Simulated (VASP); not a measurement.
Hf6MgO16 (a cell with a defect): single point with PBE

The system is Hf6MgO16 (a cell with a defect).

```
Hf Mg O
1.0
     0.00000    5.06970    5.10173
     5.29432    0.00000    5.10173
     5.29432    5.06970    0.00000
Hf Mg O
6 1 16
Direct
  0.24730 0.01445 0.02359
  0.77951 0.98787 0.47020
  0.22984 0.05564 0.48643
  0.71322 0.53048 0.00172
  0.24016 0.51271 0.46166
  0.75990 0.00345 0.95266
  0.73227 0.51319 0.51474
  0.98235 0.28133 0.09808
  0.54763 0.85012 0.52016
  0.43441 0.47142 0.61236
  0.92171 0.93516 0.16569
  0.10016 0.39600 0.36893
  0.60416 0.91186 0.82667
  0.36499 0.67092 0.11941
  0.84114 0.15907 0.59002
  0.13858 0.87091 0.39864
  0.69126 0.33684 0.88539
  0.41480 0.07739 0.14039
  0.91096 0.61255 0.66260
  0.22304 0.17176 0.71251
  0.73795 0.66511 0.17915
  0.08662 0.83872 0.79251
  0.55743 0.28078 0.33528
```

```yaml
Program: VASP 6.6.1
Task: single point
Functional: PBE
Potentials_or_basis: VASP PAW PBE potentials, release 64 (Hf_pv, Mg, O)
Cutoff: 520 eV
k_mesh: 1 × 1 × 1, shifted
Occupations: fermi-dirac, width 0.01 eV
Spin: no spin polarisation
```

The largest force is 0.344 eV/Å.

Forces in eV/Å, atoms in the order of the input:
```
Hf   0.039  0.112  0.098
Hf  -0.114  0.169 -0.128
Hf  -0.196  0.176  0.016
Hf  -0.139 -0.210  0.128
Hf   0.019  0.138 -0.248
Hf  -0.290  0.072  0.170
Mg   0.046  0.021 -0.006
O    0.027 -0.040 -0.027
O    0.074 -0.104  0.110
O    0.006 -0.123 -0.100
O    0.084  0.092 -0.004
O   -0.021  0.199 -0.002
O    0.047  0.151  0.026
O    0.061 -0.051 -0.012
O    0.022 -0.161 -0.013
O    0.001 -0.081 -0.072
O    0.091  0.258 -0.087
O   -0.008 -0.242 -0.073
O    0.162 -0.137  0.103
O   -0.056 -0.117 -0.102
O   -0.140 -0.039 -0.069
O    0.263 -0.101  0.048
O    0.022  0.019  0.245
```

Levels at points of the mesh, in eV from the Fermi level:
| k point | band 78 | band 79 | band 80 | band 81 | band 82 | band 83 | band 84 | band 85 |
| --- | --- | --- | --- | --- | --- | --- | --- | --- |
| (0.25, 0.25, 0.25) | -0.28 | -0.19 | -0.13 | -0.04 | 0.06 | 4.71 | 4.93 | 5.11 |

It took 3 min on 1 thread of Intel(R) Xeon(R) 6975P-C (Granite Rapids) (shared host), peak memory 0.46 GiB.

Caveat: the k points lie up to 1.06 Å⁻¹ apart; the cell carries a net charge on a neutralising background, which shifts energy and pressure; the cell is charged against a uniform background, so pressure and absolute levels hang on convention; spin-orbit coupling is left out, which moves the levels of the heavy elements.
